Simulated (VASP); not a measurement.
# Nb (P6/mmm) in VASP: notebook

Runs on Nb. Level: revPBE. Tasks: single point.

Everything below comes from runs of VASP 6.6.1. Logs are shortened: lines on timing, memory, paths and dates and some standing lists are left out, and cuts for length are marked.

### Step 1. The cell of the first run

The structure is hexagonal, space group P6/mmm (No. 191). The conventional cell has a = 4.904 Å, b = 4.904 Å, c = 2.699 Å, α = 90.00°, β = 90.00°, γ = 120.00°. Nb (site symmetry 6/mmm) has 14 Nb at 2.70 to 3.14 Å within 3.6 Å. Within 3.6 Å of Nb (site symmetry -6m2) lie 11 Nb at 2.70 to 3.14 Å.

This isn't the form of Nb at room conditions, which is bcc.

### Step 2. Single point, revPBE

INCAR

```
SYSTEM = Nb
ALGO = Normal
EDIFF = 1E-6
ENCUT = 520
GGA = RE
ISIF = 2
ISMEAR = -1
LASPH = .TRUE.
LCHARG = .TRUE.
LELF = .TRUE.
LREAL = .FALSE.
LVHAR = .TRUE.
LWAVE = .FALSE.
NBANDS = 26
NELM = 100
PREC = Accurate
SIGMA = 0.1
```

KPOINTS

```
k-points
0
G
  8 8 11
  0 0 0
```

POSCAR

```
Nb
1.0
    4.9035572702      0.0000000000      0.0000000000
   -2.4517786351      4.2466051649      0.0000000000
    0.0000000000      0.0000000000      2.6990118700
Nb
3
Direct
    1.0000000000      1.0000000000      0.0000000000
    0.3333333333      0.6666666667      0.5000000000
    0.6666666667      0.3333333333      0.5000000000
```

Potentials or basis: VASP PAW PBE potentials, release 64 (Nb_sv).

Run with:

```console
cat potpaw_PBE.64/Nb_sv/POTCAR > POTCAR
mpirun -np 1 vasp_std > vasp.out
```

OUTCAR:

```text
SYSTEM = Nb
   EDIFF = 1E-6
   ENCUT = 520
   GGA = RE
   ISIF = 2
   ISMEAR = -1
   LASPH = .TRUE.
   LREAL = .FALSE.
   NELM = 100
   PREC = Accurate

 ion  position               nearest neighbor table
   1  0.000  0.000  0.000-
   2  0.333  0.667  0.500-   3 2.83   3 2.83   3 2.83
   3  0.667  0.333  0.500-   2 2.83   2 2.83   2 2.83

  LATTYP: Found a hexagonal cell.
 ALAT       =     4.9035572702
 C/A-ratio  =     0.5504191593

  Lattice vectors:

 A1 = (   4.9035572702,   0.0000000000,   0.0000000000)
 A2 = (  -2.4517786351,   4.2466051649,   0.0000000000)
 A3 = (   0.0000000000,   0.0000000000,   2.6990118700)

Analysis of symmetry for initial positions (statically):
=====================================================================
 Subroutine PRICEL returns:
 Original cell was already a primitive cell.

 Routine SETGRP: Setting up the symmetry group for a
 hexagonal supercell.

 Subroutine GETGRP returns: Found 24 space group operations
 (whereof 24 operations were pure point group operations)
 out of a pool of 24 trial point group operations.

The static configuration has the point symmetry D_6h.

Analysis of symmetry for dynamics (positions and initial velocities):
=====================================================================
 Subroutine PRICEL returns:
 Original cell was already a primitive cell.

 Routine SETGRP: Setting up the symmetry group for a
 hexagonal supercell.

 Subroutine GETGRP returns: Found 24 space group operations
 (whereof 24 operations were pure point group operations)
 out of a pool of 24 trial point group operations.

The dynamic configuration has the point symmetry D_6h.

 Subroutine INISYM returns: Found 24 space group operations
 (whereof 24 operations are pure point group operations),
 and found     1 'primitive' translations

----------------------------------------------------------------------------------------

                                     Primitive cell

  volume of cell :      56.2028

  direct lattice vectors                    reciprocal lattice vectors
     4.903557270  0.000000000  0.000000000     0.203933582  0.117741109  0.000000000
    -2.451778635  4.246605165  0.000000000     0.000000000  0.235482217  0.000000000
     0.000000000  0.000000000  2.699011870     0.000000000  0.000000000  0.370505966

  length of vectors
     4.903557270  4.903557270  2.699011870     0.235482217  0.235482217  0.370505966

  position of ions in fractional coordinates (direct lattice)
     0.000000000  0.000000000  0.000000000
     0.333333333  0.666666667  0.500000000
     0.666666667  0.333333333  0.500000000

  ion indices of the primitive-cell ions
   primitive index   ion index
                 1           1
                 2           2
                 3           3

----------------------------------------------------------------------------------------

 KPOINTS: k-points

Automatic generation of k-mesh.
 Grid dimensions read from file:
 generate k-points for:    8    8   11

 Generating k-lattice:

  Cartesian coordinates                     Fractional coordinates (reciprocal lattice)
     0.025491698  0.014717639  0.000000000     0.125000000  0.000000000  0.000000000
     0.000000000  0.029435277  0.000000000     0.000000000  0.125000000  0.000000000
     0.000000000  0.000000000  0.033682361     0.000000000  0.000000000  0.090909091

  Length of vectors
     0.029435277  0.029435277  0.033682361

  Shift w.r.t. Gamma in fractional coordinates (k-lattice)
     0.000000000  0.000000000  0.000000000

 Subroutine IBZKPT returns following result:
 ===========================================

 Found     60 irreducible k-points:

 Following reciprocal coordinates:
            Coordinates               Weight
  0.000000  0.000000  0.000000      1.000000
  0.125000  0.000000  0.000000      6.000000
  0.250000  0.000000  0.000000      6.000000
  0.375000  0.000000  0.000000      6.000000
  0.500000  0.000000  0.000000      3.000000
  0.125000  0.125000  0.000000      6.000000
[... 16 lines left out ...]
  0.250000  0.000000  0.181818     12.000000
  0.375000  0.000000  0.181818     12.000000
 [... further k-points ...]
   k-points           NKPTS =     60   k-points in BZ     NKDIM =     60   number of bands    NBANDS=     26
   number of dos      NEDOS =    301   number of ions     NIONS =      3
   total plane-waves  NPLWV =  25920
   dimension x,y,z NGX =    36 NGY =   36 NGZ =   20
   dimension x,y,z NGXF=    72 NGYF=   72 NGZF=   40
   ions per type =               3
   NGX,Y,Z   is equivalent  to a cutoff of  12.21, 12.21, 12.32 a.u.
   NGXF,Y,Z  is equivalent  to a cutoff of  24.41, 24.41, 24.64 a.u.
 SYSTEM =  Nb
   PREC   = accura    normal or accurate (medium, high low for compatibility)
   ISTART =      0    job   : 0-new  1-cont  2-samecut
   ICHARG =      2    charge: 1-file 2-atom 10-const
   ISPIN  =      1    spin polarized calculation?
   LNONCOLLINEAR =      F non collinear calculations
   LSORBIT =      F    spin-orbit coupling
   LASPH  =      T    aspherical Exc in radial PAW
   ENCUT  =  520.0 eV  38.22 Ry    6.18 a.u.   9.12  9.12  5.02*2*pi/ulx,y,z
   NELM   =    100;   NELMIN=  2; NELMDL= -5     # of ELM steps
   EDIFF  = 0.1E-05   stopping-criterion for ELM
   LREAL  =      F    real-space projection
   EDIFFG = 0.1E-04   stopping-criterion for IOM
   NSW    =      0    number of steps for IOM
   IBRION =     -1    ionic relax: 0-MD 1-quasi-New 2-CG
   NFREE  =      0    steps in history (QN), initial steepest desc. (CG)
   ISIF   =      2    stress and relaxation
   ISYM   =      2    0-nonsym 1-usesym 2-fastsym
   POTIM  = 0.5000    time-step for ionic-motion
   TEBEG  =    0.0;   TEEND  =   0.0 temperature during run
   PSTRESS=    0.0 pullay stress
   NELECT =      39.0000    total number of electrons
   NUPDOWN=      -1.0000    fix difference up-down
   EMIN   =  10.00;   EMAX   =-10.00  energy-range for DOS
   EFERMI =   0.00;   METHOD = LEGACY
   ISMEAR =    -1;   SIGMA  =   0.10  broadening in eV -4-tet -1-fermi 0-gaus
   EFERMI_NEDOS =   21; number of points for ismear=-14 and -15
   IALGO  =     38    algorithm
   IMIX   =      4    mixing-type and parameters
     AMIX     =   0.40;   BMIX     =  1.00
     AMIX_MAG =   1.60;   BMIX_MAG =  1.00
  volume/ion in A,a.u.               =      18.73       126.43
  Fermi-wavevector in a.u.,A,eV,Ry     =   1.449363  2.738898 28.581106  2.100652
  Thomas-Fermi vector in A             =   2.567098
   LORBIT       =      0    0 simple, 1 ext, 2 COOP (PROOUT), +10 PAW based schemes
   GGA     = RE    functional components
   LHFCALC =     F    Hartree Fock is set to
   AEXX    =    0.0000 exact exchange contribution
   IVDW    =     0    specifies the selected vdW correction
   LEPSILON=     F    determine dielectric tensor
   LRPA    =     F    only Hartree local field effects (RPA)
 non-spin polarized calculation
  energy-cutoff  :      520.00
  volume of cell :       56.20
 maximum number of plane-waves:      1533
   NGX = 19   NGY = 19   NGZ = 11

 number of electron      39.0000003 magnetization

 Free energy of the ion-electron system (eV)
  ---------------------------------------------------
  ext. energy  EPLUGINS =         0.00000000
  ---------------------------------------------------
  free energy    TOTEN  =       -28.87734335 eV

  energy without entropy =      -28.76834338  energy(sigma->0) =      -28.82284336

 E-fermi :  10.9190     XC(G=0): -12.2357

 val. band max:       10.9187509665   @ k =   0.5000   0.0000   0.1818
 cond. band min:      10.9244213479   @ k =   0.2500   0.1250   0.2727
 fundamental gap:      0.0056703813
 Fermi energy:        10.9189777981

 k-point     1 :       0.0000    0.0000    0.0000
  band No.  band energies     occupation
      1     -43.7915      2.00000
      2     -43.6202      2.00000
      3     -43.5699      2.00000
      4     -20.0999      2.00000
      5     -20.0999      2.00000
      6     -19.9014      2.00000
[... 18 lines left out ...]
     25      13.7864      0.00000
     26      13.7864      0.00000

 k-point     2 :       0.1250    0.0000    0.0000
  band No.  band energies     occupation
      1     -43.7829      2.00000
      2     -43.6231      2.00000
      3     -43.5760      2.00000
      4     -20.1630      2.00000
      5     -20.1345      2.00000
      6     -19.8261      2.00000
[... 18 lines left out ...]
     25      14.2177      0.00000
     26      14.2697      0.00000

 k-point     3 :       0.2500    0.0000    0.0000
  band No.  band energies     occupation
      1     -43.7585      2.00000
      2     -43.6318      2.00000
      3     -43.5924      2.00000
      4     -20.2535      2.00000
      5     -20.1368      2.00000
      6     -19.7005      2.00000
[... 18 lines left out ...]
     25      14.6861      0.00000
     26      14.8376      0.00000

 k-point     4 :       0.3750    0.0000    0.0000
  band No.  band energies     occupation
      1     -43.7232      2.00000
      2     -43.6500      2.00000
      3     -43.6101      2.00000
      4     -20.3165      2.00000
      5     -20.0560      2.00000
      6     -19.6726      2.00000
[... 18 lines left out ...]
     25      14.6039      0.00000
     26      15.1741      0.00000
[... 496 lines left out ...]
      1     -43.7174      2.00000
      2     -43.5761      2.00000
      3     -43.5214      2.00000
      4     -20.0888      2.00000
      5     -20.0623      2.00000
      6     -19.7541      2.00000
[... 18 lines left out ...]
     25      13.8528      0.00000
     26      13.9309      0.00000

 k-point    23 :       0.2500    0.0000    0.1818
  band No.  band energies     occupation
      1     -43.6949      2.00000
      2     -43.5828      2.00000
      3     -43.5378      2.00000
      4     -20.1649      2.00000
      5     -20.0622      2.00000
      6     -19.6516      2.00000
[... 18 lines left out ...]
     25      14.1261      0.00000
     26      14.3247      0.00000

 k-point    24 :       0.3750    0.0000    0.1818
  band No.  band energies     occupation
      1     -43.6626      2.00000
      2     -43.5968      2.00000
      3     -43.5566      2.00000
      4     -20.2200      2.00000
      5     -19.9986      2.00000
      6     -19.6792      2.00000
[... 18 lines left out ...]
     25      13.6434      0.00000
     26      14.4170      0.00000

 [... further k-points ...]

------------------------ aborting loop because EDIFF is reached ----------------------------------------

  FORCE on cell =-STRESS in cart. coord.  units (eV):
  Direction    XX          YY          ZZ          XY          YZ          ZX
  --------------------------------------------------------------------------------------
  -------------------------------------------------------------------------------------
  Total       -0.1159762     -0.1159762     -0.0949836      0.0000000     -0.0000000      0.0000000
  in kB       -3.3061413     -3.3061413     -2.7077043      0.0000000     -0.0000000      0.0000000
  external PRESSURE =      -3.1066623 kB  Pullay stress =       0.0000000 kB

 VOLUME and BASIS-vectors are now :
 -----------------------------------------------------------------------------
  energy-cutoff  :      520.00
  volume of cell :       56.20
      direct lattice vectors                 reciprocal lattice vectors
     4.903557270  0.000000000  0.000000000     0.203933582  0.117741109  0.000000000
    -2.451778635  4.246605165  0.000000000     0.000000000  0.235482217  0.000000000
     0.000000000  0.000000000  2.699011870     0.000000000  0.000000000  0.370505966

 POSITION                                       TOTAL-FORCE (eV/Angst)
 -----------------------------------------------------------------------------------
      0.00000      0.00000      0.00000        -0.000000     -0.000000     -0.000000
     -0.00000      2.83107      1.34951         0.000000     -0.000000      0.000000
      2.45178      1.41554      1.34951        -0.000000      0.000000     -0.000000
 -----------------------------------------------------------------------------------
    total drift:                                0.000000      0.000000     -0.000000

  FREE ENERGIE OF THE ION-ELECTRON SYSTEM (eV)
  ---------------------------------------------------
  free  energy   TOTEN  =       -28.8773433481 eV

  energy  without entropy=      -28.7683433773  energy(sigma->0) =      -28.82284336
```

Wall time 31 s (1 thread of Intel Xeon 6975P-C (Granite Rapids), shared host); peak memory 0.2 GiB.

Results:

```
Free energy            : -28.8773 eV
Pressure               : -0.3 GPa
Band gap on the k mesh : zero (an odd number of electrons rules out a gap without spin polarisation)
```

Caveat: the PAW data sets were made with another functional, which shifts forces and pressure a little.

### Step 3. Single point, revPBE (16.49 Å³/atom)

This run uses another cell than the first one, of 16.49 Å³/atom.

INCAR

```
SYSTEM = Nb
PREC = Accurate
ENCUT = 520
EDIFF = 1E-6
ISMEAR = -1
SIGMA = 0.1
LREAL = .FALSE.
LASPH = .TRUE.
NELM = 80
ALGO = Normal
ISIF = 2
LWAVE = .FALSE.
LCHARG = .TRUE.
GGA = RE
LELF = .TRUE.
LVHAR = .TRUE.
NBANDS = 26
```

KPOINTS

```
regular mesh
0
G
  9 9 13
  0 0 0
```

POSCAR

```
Nb
1.0
    4.6990003349      0.0000000000      0.0000000000
   -2.3495001675      4.0694536625      0.0000000000
    0.0000000000      0.0000000000      2.5864198137
Nb
3
Direct
    1.0000000000      1.0000000000      0.0000000000
    0.3333333333      0.6666666667      0.5000000000
    0.6666666667      0.3333333333      0.5000000000
```

Potentials or basis: VASP PAW PBE potentials, release 64 (Nb_sv).

Run with:

```console
cat potpaw_PBE.64/Nb_sv/POTCAR > POTCAR
mpirun -np 1 vasp_std > vasp.out
```

OUTCAR:

```text
SYSTEM = Nb
   PREC = Accurate
   ENCUT = 520
   EDIFF = 1E-6
   ISMEAR = -1
   LREAL = .FALSE.
   LASPH = .TRUE.
   NELM = 80
   ISIF = 2
   GGA = RE

 ion  position               nearest neighbor table
   1  0.000  0.000  0.000-   2 3.01   3 3.01   2 3.01   3 3.01   3 3.01   3 3.01   2 3.01   2 3.01
                             3 3.01   3 3.01   2 3.01   2 3.01
   2  0.333  0.667  0.500-   3 2.71   3 2.71   3 2.71   1 3.01   1 3.01   1 3.01   1 3.01   1 3.01
                             1 3.01
   3  0.667  0.333  0.500-   2 2.71   2 2.71   2 2.71   1 3.01   1 3.01   1 3.01   1 3.01   1 3.01
                             1 3.01

  LATTYP: Found a hexagonal cell.
[... 894 lines left out ...]
  --------------------------------------------------------------------------------------
  -------------------------------------------------------------------------------------
  Total        7.6581538      7.6581538      8.2352091     -0.0000000     -0.0000000      0.0000000
  in kB      248.0813190    248.0813190    266.7746810     -0.0000000     -0.0000000      0.0000000
  external PRESSURE =     254.3124397 kB  Pullay stress =       0.0000000 kB

 VOLUME and BASIS-vectors are now :
 -----------------------------------------------------------------------------
  energy-cutoff  :      520.00
  volume of cell :       49.46
      direct lattice vectors                 reciprocal lattice vectors
     4.699000335  0.000000000  0.000000000     0.212811221  0.122866616  0.000000000
    -2.349500168  4.069453662  0.000000000     0.000000000  0.245733232  0.000000000
     0.000000000  0.000000000  2.586419814     0.000000000  0.000000000  0.386634836

 POSITION                                       TOTAL-FORCE (eV/Angst)
 -----------------------------------------------------------------------------------
      0.00000      0.00000      0.00000         0.000000      0.000000     -0.000000
     -0.00000      2.71297      1.29321        -0.000000      0.000000      0.000000
      2.34950      1.35648      1.29321         0.000000      0.000000     -0.000000
 -----------------------------------------------------------------------------------
    total drift:                                0.000000      0.000000     -0.000000

  FREE ENERGIE OF THE ION-ELECTRON SYSTEM (eV)
  ---------------------------------------------------
  free  energy   TOTEN  =       -28.4079760270 eV

  energy  without entropy=      -28.3220534442  energy(sigma->0) =      -28.36501474
```

stdout:

```text
POSCAR found type information on POSCAR Nb
 POSCAR found :  1 types and       3 ions
 scaLAPACK will be used
 -----------------------------------------------------------------------------
|                                                                             |
|                                                                             |
|     You enforced a specific xc type in the INCAR file but a different       |
|     I HOPE YOU KNOW WHAT YOU ARE DOING!                                     |
|                                                                             |
 -----------------------------------------------------------------------------

 LDA part: xc-table for (Slater+PW92), standard interpolation
 POSCAR, INCAR and KPOINTS ok, starting setup
 FFT: planning ... GRIDC
 FFT: planning ... GRID_SOFT
 FFT: planning ... GRID
 WAVECAR not read
 entering main loop
```

It took 44 s on 1 thread of Intel Xeon 6975P-C (Granite Rapids), shared host; peak memory 0.22 GiB.

What came out:

```
Free energy            : -28.4080 eV
Pressure               : 25.4 GPa
Band gap on the k mesh : zero (an odd number of electrons rules out a gap without spin polarisation)
```

Levels at points of the mesh, in eV from the Fermi level:
```
           k point  band 16  band 17  band 18  band 19  band 20  band 21  band 22  band 23  band 24  band 25
(0.00, 0.00, 0.00)    -1.24    -1.24    -1.23    -1.23    -1.14     0.62     0.62     3.23     3.23     3.26
```

Caveat: the cell stands under pressure; the PAW data sets were made with another functional, which shifts forces and pressure a little.

[end of part 1 of 2]

The gap in the log of VASP goes by the Fermi energy; the results here count the filled bands.